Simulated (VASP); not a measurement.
# SiGeH2 in VASP: single point with HSE06

Aim: the single point of SiGeH2 with HSE06.

Program: VASP 6.6.1. These are calculated values, not measurements. Logs are shortened: lines on timing, memory, paths and dates and some standing lists are left out, and cuts for length are marked.

**1. The cell of the first run**

The cell holds a slab with vacuum, 4 atoms: a = 3.954 Å, b = 3.954 Å, c = 31.105 Å, α = 90.00°, β = 90.00°, γ = 120.00°.

**2. Single point, HSE06 (strain +0.5%)**

POSCAR

```
SiGeH2
1.0
    3.9539264251      0.0000000000      0.0000000000
   -1.9769632126      3.4242007288      0.0000000000
    0.0000000000      0.0000000000     31.1052000000
Si Ge H
1 1 2
Direct
    0.3333333333      0.6666666667      0.3325307670
    0.6666666667      0.3333333333      0.3095420420
    0.3333333333      0.6666666667      0.3804602063
    0.6666666667      0.3333333333      0.2602139209
```

INCAR.step1

```
  ALGO = Normal
  DIPOL = 0.5 0.5 0.321
  EDIFF = 1E-5
  ENCUT = 410
  GGA = PE
  GGA_COMPAT = F
  IDIPOL = 3
  ISIF = 2
  ISMEAR = 0
  LASPH = T
  LCHARG = F
  LDIPOL = T
  LREAL = F
  LWAVE = T
  NBANDS = 18
  NELM = 120
  NELMDL = -8
  PREC = Accurate
  SIGMA = 0.01
```

INCAR.step2

```
  ALGO = Normal
  DIPOL = 0.5 0.5 0.321
  EDIFF = 1E-6
  ENCUT = 410
  GGA = PE
  GGA_COMPAT = F
  HFSCREEN = 0.2079
  IDIPOL = 3
  ISIF = 2
  ISMEAR = 0
  ISTART = 1
  LASPH = T
  LCHARG = F
  LDIPOL = T
  LHFCALC = T
  LREAL = F
  LWAVE = F
  NBANDS = 18
  NELM = 120
  PREC = Accurate
  PRECFOCK = Normal
  SIGMA = 0.01
```

KPOINTS

```
k-points
0
Gamma
  6 6 1
```

Potentials or basis: VASP PAW PBE potentials, release 64 (Si, Ge_d, H).

Launch:

```console
cat potpaw_PBE.64/Si/POTCAR potpaw_PBE.64/Ge_d/POTCAR potpaw_PBE.64/H/POTCAR > POTCAR
cp INCAR.step1 INCAR
mpirun -np 1 vasp_std > vasp.out
cp INCAR.step2 INCAR
mpirun -np 1 vasp_std > vasp.out
```

OUTCAR:

```text
EDIFF = 1E-6
   ENCUT = 410
   GGA = PE
   HFSCREEN = 0.2079
   ISIF = 2
   ISMEAR = 0
   ISTART = 1
   LASPH = T
   LHFCALC = T
   LREAL = F
   NELM = 120
   PREC = Accurate
   PRECFOCK = Normal

 ion  position               nearest neighbor table
   1  0.333  0.667  0.333-   3 1.49   2 2.39   2 2.39   2 2.39
   2  0.667  0.333  0.310-   4 1.53   1 2.39   1 2.39   1 2.39
   3  0.333  0.667  0.380-   1 1.49
   4  0.667  0.333  0.260-   2 1.53

  LATTYP: Found a hexagonal cell.
 ALAT       =     3.9539264251
 C/A-ratio  =     7.8669142153

  Lattice vectors:

 A1 = (   3.9539264251,   0.0000000000,   0.0000000000)
 A2 = (  -1.9769632126,   3.4242007288,   0.0000000000)
 A3 = (   0.0000000000,   0.0000000000,  31.1052000000)

Analysis of symmetry for initial positions (statically):
=====================================================================
 Subroutine PRICEL returns:
 Original cell was already a primitive cell.

 Routine SETGRP: Setting up the symmetry group for a
 hexagonal supercell.

 Subroutine GETGRP returns: Found  6 space group operations
 (whereof  6 operations were pure point group operations)
 out of a pool of 24 trial point group operations.

The static configuration has the point symmetry C_3v.

Analysis of symmetry for dynamics (positions and initial velocities):
=====================================================================
 Subroutine PRICEL returns:
 Original cell was already a primitive cell.

 Routine SETGRP: Setting up the symmetry group for a
 hexagonal supercell.

 Subroutine GETGRP returns: Found  6 space group operations
 (whereof  6 operations were pure point group operations)
 out of a pool of 24 trial point group operations.

The dynamic configuration has the point symmetry C_3v.

 Subroutine INISYM returns: Found  6 space group operations
 (whereof  6 operations are pure point group operations),
 and found     1 'primitive' translations

----------------------------------------------------------------------------------------

                                     Primitive cell

  volume of cell :     421.1345

  direct lattice vectors                    reciprocal lattice vectors
     3.953926425  0.000000000  0.000000000     0.252913153  0.146019477  0.000000000
    -1.976963213  3.424200729  0.000000000     0.000000000  0.292038954  0.000000000
     0.000000000  0.000000000 31.105200000     0.000000000  0.000000000  0.032148965

  length of vectors
     3.953926425  3.953926425 31.105200000     0.292038954  0.292038954  0.032148965

  position of ions in fractional coordinates (direct lattice)
     0.333333333  0.666666667  0.332530767
     0.666666667  0.333333333  0.309542042
     0.333333333  0.666666667  0.380460206
     0.666666667  0.333333333  0.260213921

  ion indices of the primitive-cell ions
   primitive index   ion index
                 1           1
                 2           2
                 3           3
                 4           4

----------------------------------------------------------------------------------------

 KPOINTS: k-points

Automatic generation of k-mesh.
 Grid dimensions read from file:
 generate k-points for:    6    6    1

 Generating k-lattice:

  Cartesian coordinates                     Fractional coordinates (reciprocal lattice)
     0.042152192  0.024336580  0.000000000     0.166666667  0.000000000  0.000000000
     0.000000000  0.048673159  0.000000000     0.000000000  0.166666667  0.000000000
     0.000000000  0.000000000  0.032148965     0.000000000  0.000000000  1.000000000

  Length of vectors
     0.048673159  0.048673159  0.032148965

  Shift w.r.t. Gamma in fractional coordinates (k-lattice)
     0.000000000  0.000000000  0.000000000

 Subroutine IBZKPT returns following result:
 ===========================================

 Found      7 irreducible k-points:

 Following reciprocal coordinates:
            Coordinates               Weight
  0.000000  0.000000  0.000000      1.000000
  0.166667 -0.000000  0.000000      6.000000
  0.333333  0.000000  0.000000      6.000000
  0.500000  0.000000  0.000000      3.000000
  0.166667  0.166667  0.000000      6.000000
  0.333333  0.166667  0.000000     12.000000
  0.333333  0.333333  0.000000      2.000000
   k-points           NKPTS =      7   k-points in BZ     NKDIM =     36   number of bands    NBANDS=     18
   number of dos      NEDOS =    301   number of ions     NIONS =      4
   total plane-waves  NPLWV = 164640
   dimension x,y,z NGX =    28 NGY =   28 NGZ =  210
   dimension x,y,z NGXF=    56 NGYF=   56 NGZF=  420
   ions per type =               1   1   2
   NGX,Y,Z   is equivalent  to a cutoff of  11.77, 11.77, 11.22 a.u.
   NGXF,Y,Z  is equivalent  to a cutoff of  23.55, 23.55, 22.45 a.u.
 SYSTEM =  unknown system
   PREC   = accura    normal or accurate (medium, high low for compatibility)
   ISTART =      1    job   : 0-new  1-cont  2-samecut
   ICHARG =      0    charge: 1-file 2-atom 10-const
   ISPIN  =      1    spin polarized calculation?
   LNONCOLLINEAR =      F non collinear calculations
   LSORBIT =      F    spin-orbit coupling
   LASPH  =      T    aspherical Exc in radial PAW
   ENCUT  =  410.0 eV  30.13 Ry    5.49 a.u.   6.53  6.53 51.35*2*pi/ulx,y,z
   NELM   =    120;   NELMIN=  2; NELMDL=  0     # of ELM steps
   EDIFF  = 0.1E-05   stopping-criterion for ELM
   LREAL  =      F    real-space projection
   EDIFFG = 0.1E-04   stopping-criterion for IOM
   NSW    =      0    number of steps for IOM
   IBRION =     -1    ionic relax: 0-MD 1-quasi-New 2-CG
   NFREE  =      0    steps in history (QN), initial steepest desc. (CG)
   ISIF   =      2    stress and relaxation
   ISYM   =      3    0-nonsym 1-usesym 2-fastsym
   POTIM  = 0.5000    time-step for ionic-motion
   TEBEG  =    0.0;   TEEND  =   0.0 temperature during run
   PSTRESS=    0.0 pullay stress
   NELECT =      20.0000    total number of electrons
   NUPDOWN=      -1.0000    fix difference up-down
   EMIN   =  10.00;   EMAX   =-10.00  energy-range for DOS
   EFERMI =   0.00;   METHOD = LEGACY
   ISMEAR =     0;   SIGMA  =   0.01  broadening in eV -4-tet -1-fermi 0-gaus
   EFERMI_NEDOS =   21; number of points for ismear=-14 and -15
   IALGO  =     38    algorithm
   IMIX   =      1    mixing-type and parameters
     AMIX     =   0.40;   BMIX     =  1.00
     AMIX_MAG =   1.60;   BMIX_MAG =  1.00
  volume/ion in A,a.u.               =     105.28       710.49
  Fermi-wavevector in a.u.,A,eV,Ry     =   0.592850  1.120323  4.782049  0.351471
  Thomas-Fermi vector in A             =   1.641822
   LORBIT       =      0    0 simple, 1 ext, 2 COOP (PROOUT), +10 PAW based schemes
   GGA     = PE    functional components
   LHFCALC =     T    Hartree Fock is set to
   PRECFOCK=normal    Normal, Fast or Accurate (Low or Medium for compatibility)
   ENCUT4O =  -1.0   cutoff for four orbital integrals eV
   NKREDX  =     1    reduce k-point grid by
   NKREDY  =     1    reduce k-point grid by
   NKREDZ  =     1    reduce k-point grid by
   AEXX    =    0.2500 exact exchange contribution
   HFSCREEN=    0.2079 screening length (either q_TF or 0.3 A-1)
   HFSCREENC=   0.2079 screening length for correlation (either q_TF or 0.3 A-1)
   ENCUTFOCK=  -1.0 apply spherical cutoff to Coloumb kernel
   IVDW    =     0    specifies the selected vdW correction
   LEPSILON=     F    determine dielectric tensor
   LRPA    =     F    only Hartree local field effects (RPA)
 non-spin polarized calculation
 Gauss-broadening in eV      SIGMA  =   0.01
  energy-cutoff  :      410.00
  volume of cell :      421.13
 maximum number of plane-waves:      8047
 NGX is ok and might be reduce to    28
  NGX = 20; NGY = 20; NGZ =160

 number of electron      20.0000001 magnetization

 dipolmoment           0.000000      0.000000     -0.000648 electrons x Angstroem

 Free energy of the ion-electron system (eV)
  ---------------------------------------------------
  ext. energy  EPLUGINS =         0.00000000
  ---------------------------------------------------
  free energy    TOTEN  =       -19.17962033 eV

  energy without entropy =      -19.17962033  energy(sigma->0) =      -19.17962033

 E-fermi :  -4.3558     XC(G=0):  -1.3855

 val. band max:       -4.4024615510   @ k =   0.0000   0.0000   0.0000
 cond. band min:      -1.7722497347   @ k =   0.0000   0.0000   0.0000
 fundamental gap:      2.6302118164
 Fermi energy:        -4.3557974118

 k-point     1 :       0.0000    0.0000    0.0000
  band No.  band energies     occupation
      1     -31.0305      2.00000
      2     -31.0149      2.00000
      3     -31.0149      2.00000
      4     -30.9696      2.00000
      5     -30.9696      2.00000
      6     -16.3526      2.00000
      7     -11.0596      2.00000
      8      -7.2165      2.00000
      9      -4.4025      2.00000
     10      -4.4025      2.00000
     11      -1.7722      0.00000
     12       0.2885      0.00000
     13       0.5252      0.00000
     14       0.5252      0.00000
     15       0.7053      0.00000
     16       1.1092      0.00000
     17       1.2894      0.00000
     18       1.7476      0.00000

 k-point     2 :       0.1667   -0.0000    0.0000
  band No.  band energies     occupation
      1     -31.0293      2.00000
      2     -31.0151      2.00000
      3     -31.0129      2.00000
      4     -30.9703      2.00000
      5     -30.9697      2.00000
      6     -16.0284      2.00000
      7     -11.0397      2.00000
      8      -7.2450      2.00000
      9      -6.3624      2.00000
     10      -4.9512      2.00000
     11      -0.8783      0.00000
     12       0.5437      0.00000
     13       0.7435      0.00000
     14       1.2944      0.00000
     15       1.4845      0.00000
     16       1.5857      0.00000
     17       1.6530      0.00000
     18       2.0667      0.00000

 k-point     3 :       0.3333    0.0000    0.0000
  band No.  band energies     occupation
      1     -31.0275      2.00000
      2     -31.0152      2.00000
      3     -31.0090      2.00000
      4     -30.9716      2.00000
      5     -30.9697      2.00000
      6     -15.1172      2.00000
      7     -11.4812      2.00000
      8      -8.1799      2.00000
      9      -7.3429      2.00000
     10      -5.7252      2.00000
     11      -1.3983      0.00000
     12       0.7093      0.00000
     13       1.2431      0.00000
     14       1.9757      0.00000
     15       2.4530      0.00000
     16       2.6957      0.00000
     17       2.8373      0.00000
     18       3.0406      0.00000

 k-point     4 :       0.5000    0.0000    0.0000
  band No.  band energies     occupation
      1     -31.0268      2.00000
      2     -31.0150      2.00000
      3     -31.0070      2.00000
      4     -30.9723      2.00000
      5     -30.9697      2.00000
      6     -14.2461      2.00000
      7     -12.3840      2.00000
      8      -8.4525      2.00000
      9      -7.5119      2.00000
     10      -6.0286      2.00000
     11      -1.5436      0.00000
     12       0.1940      0.00000
     13       1.2313      0.00000
     14       3.1875      0.00000
     15       3.3881      0.00000
     16       3.4150      0.00000
     17       4.1209      0.00000
     18       4.1858      0.00000

 k-point     5 :       0.1667    0.1667    0.0000
  band No.  band energies     occupation
      1     -31.0277      2.00000
      2     -31.0152      2.00000
      3     -31.0102      2.00000
      4     -30.9711      2.00000
      5     -30.9698      2.00000
      6     -15.4038      2.00000
      7     -11.2340      2.00000
      8      -7.6456      2.00000
      9      -7.3654      2.00000
     10      -6.0921      2.00000
     11       0.2997      0.00000
     12       0.4295      0.00000
     13       1.2233      0.00000
     14       1.5862      0.00000
     15       2.0881      0.00000
     16       2.1383      0.00000
     17       2.3832      0.00000
     18       2.5624      0.00000

 k-point     6 :       0.3333    0.1667    0.0000
  band No.  band energies     occupation
      1     -31.0260      2.00000
      2     -31.0148      2.00000
      3     -31.0081      2.00000
      4     -30.9718      2.00000
      5     -30.9701      2.00000
      6     -14.3353      2.00000
      7     -12.1543      2.00000
      8      -8.2516      2.00000
      9      -7.5648      2.00000
     10      -6.9410      2.00000
     11       0.1310      0.00000
     12       0.7535      0.00000
     13       1.1970      0.00000
     14       1.9199      0.00000
     15       3.1208      0.00000
     16       3.4845      0.00000
     17       3.7286      0.00000
     18       3.8417      0.00000

 k-point     7 :       0.3333    0.3333    0.0000
  band No.  band energies     occupation
      1     -31.0248      2.00000
      2     -31.0139      2.00000
      3     -31.0087      2.00000
      4     -30.9712      2.00000
      5     -30.9711      2.00000
      6     -13.5658      2.00000
      7     -12.8203      2.00000
      8      -8.0063      2.00000
      9      -7.8634      2.00000
     10      -7.7254      2.00000
     11       0.6126      0.00000
     12       1.1593      0.00000
     13       1.3695      0.00000
     14       3.4801      0.00000
     15       3.5390      0.00000
     16       4.0829      0.00000
     17       4.4578      0.00000
     18       4.4805      0.00000

------------------------ aborting loop because EDIFF is reached ----------------------------------------

 vacuum level on the upper side and lower side of the slab       (xc-potential included)        -0.055        -0.042

  FORCE on cell =-STRESS in cart. coord.  units (eV):
  Direction    XX          YY          ZZ          XY          YZ          ZX
  --------------------------------------------------------------------------------------
  -------------------------------------------------------------------------------------
  Total       -0.3133091     -0.3133091     -0.0491005      0.0000000      0.0000000     -0.0000000
  in kB       -1.1919629     -1.1919629     -0.1867994      0.0000000      0.0000000     -0.0000000
  external PRESSURE =      -0.8569084 kB  Pullay stress =       0.0000000 kB

 VOLUME and BASIS-vectors are now :
 -----------------------------------------------------------------------------
  energy-cutoff  :      410.00
  volume of cell :      421.13
      direct lattice vectors                 reciprocal lattice vectors
     3.953926425  0.000000000  0.000000000     0.252913153  0.146019477  0.000000000
    -1.976963213  3.424200729  0.000000000     0.000000000  0.292038954  0.000000000
     0.000000000  0.000000000 31.105200000     0.000000000  0.000000000  0.032148965

 POSITION                                       TOTAL-FORCE (eV/Angst)
 -----------------------------------------------------------------------------------
     -0.00000      2.28280     10.34344         0.000000      0.000000      0.049598
      1.97696      1.14140      9.62837         0.000000     -0.000000      0.000495
     -0.00000      2.28280     11.83429        -0.000000     -0.000000     -0.009667
      1.97696      1.14140      8.09401         0.000000     -0.000000     -0.040426
 -----------------------------------------------------------------------------------
    total drift:                                0.000002      0.000001     -0.000233

  FREE ENERGIE OF THE ION-ELECTRON SYSTEM (eV)
  ---------------------------------------------------
  free  energy   TOTEN  =       -19.1796203251 eV

  energy  without entropy=      -19.1796203251  energy(sigma->0) =      -19.17962033

 vacuum level on the upper side and lower side of the slab         1.008         1.021
```

Wall time 16 min (1 thread of Intel Xeon Platinum 8375C at 2.90GHz (Ice Lake), shared host); peak memory 0.59 GiB.

Results:

```
Free energy            : -19.1796 eV
Largest force          : 0.050 eV/Å
Band gap on the k mesh : 2.63 eV, direct
```

Forces in eV/Å, atoms in the order of the input:
```
Si   0.000  0.000  0.050
Ge   0.000  0.000  0.000
H    0.000  0.000 -0.010
H    0.000  0.000 -0.040
```

Levels at points of the mesh, in eV from the valence-band top:
```csv
k point,band 8,band 9,band 10,band 11,band 12,band 13
"(0.00, 0.00, 0.00)",-2.81,0.00,0.00,2.63,4.69,4.93
"(0.50, 0.00, 0.00)",-4.05,-3.11,-1.63,2.86,4.60,5.63
```

Caveat: the cell differs from its parent crystal (strain +0.5%); the PAW data sets were made with another functional, which shifts forces and pressure a little.
